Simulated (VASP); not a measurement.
The system is AgCl.

```
Ag Cl
1.0
     4.51840    0.00000    0.00000
    -2.25920    3.91305    0.00000
     0.00000    0.00000    5.72303
Ag Cl
2 2
Direct
  0.33333 0.66667 0.25000
  0.66667 0.33333 0.75000
  0.66667 0.33333 0.25000
  0.33333 0.66667 0.75000
```

Base run:

- Program: VASP 6.6.1
- Functional: r2SCAN
- Potentials or basis: VASP PAW PBE potentials, release 64 (Ag, Cl)
- Cutoff: 520 eV
- k mesh: 6 × 6 × 4
- Occupations: gaussian, width 0.01 eV
- Spin: no spin polarisation

Its results: band gap on the k mesh 1.77 eV (least direct gap 1.78 eV); pressure -0.1 GPa.

**Question.** The run is repeated on the same cell with these changes: functional from r2SCAN to PBE; further incar settings from ALGO = Normal; EDIFF = 1e-07; NBANDS = 26 to ALGO = Normal; EDIFF = 1e-06; NBANDS = 26. What comes out?

**Answer.** Band gap on the k mesh 1.36 eV (least direct gap 1.39 eV); pressure 1.1 GPa.

Caveats: the PAW data sets were made with another functional, which shifts forces and pressure a little (at least some runs).

A k mesh can miss the band edges.

Wall-clock times with 4 atoms in the input: PBE single point, 58 s; r2SCAN single point, 4.1 min. They ran on one MPI rank of Intel Xeon Platinum 8375C (Ice Lake). Launch command: `mpirun -np 1 vasp_std > vasp.out`. This isn't a like-for-like benchmark. The hosts were shared with other jobs, which can slow a run.
